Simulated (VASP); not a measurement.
Write the native input for VASP 6.6.1 that does the following.

* Task: single point
* Functional: PBE
* Potentials or basis: VASP PAW PBE potentials, release 64 (Be, Cd)
* Cutoff: 520 eV
* k mesh: 18 × 18 × 18
* Occupations: gaussian, width 0.1 eV
* Spin: no spin polarisation
* Dipole correction: no
* Further INCAR settings: ALGO = Fast; EDIFF = 1e-06; NBANDS = 17

The structure of Be3Cd lies in POSCAR:

```
Be3Cd
1.0
   -1.7979317321      1.7979317321      3.5718392843
    1.7979317321     -1.7979317321      3.5718392843
    1.7979317321      1.7979317321     -3.5718392843
Be Cd
3 1
Direct
    0.5000000000      0.5000000000      0.0000000000
    0.2500000000      0.7500000000      0.5000000000
    0.7500000000      0.2500000000      0.5000000000
    0.0000000000      0.0000000000      0.0000000000
```

The input as run:

INCAR

```
SYSTEM = Be3Cd
ALGO = Fast
EDIFF = 1E-6
ENCUT = 520
GGA = PE
ISIF = 2
ISMEAR = 0
LASPH = .True.
LCHARG = .False.
LREAL = .False.
LWAVE = .False.
NBANDS = 17
NELM = 80
PREC = Accurate
SIGMA = 0.1
```

KPOINTS

```
k-points
0
Gamma
  18 18 18
  0 0 0
```

Potentials or basis: VASP PAW PBE potentials, release 64 (Be, Cd).

Run with:

```sh
$ cat potpaw_PBE.64/Be/POTCAR potpaw_PBE.64/Cd/POTCAR > POTCAR
$ mpirun -np 1 vasp_std > vasp.out
```

It gave:

```
Pressure               : 0.3 GPa
Band gap on the k mesh : zero (bands 9 and 10 overlap by 1.71 eV)
```

Run time: 7.6 min on 1 thread of AMD EPYC 7R13 Processor (Zen 3) (shared host), peak memory 0.46 GiB.
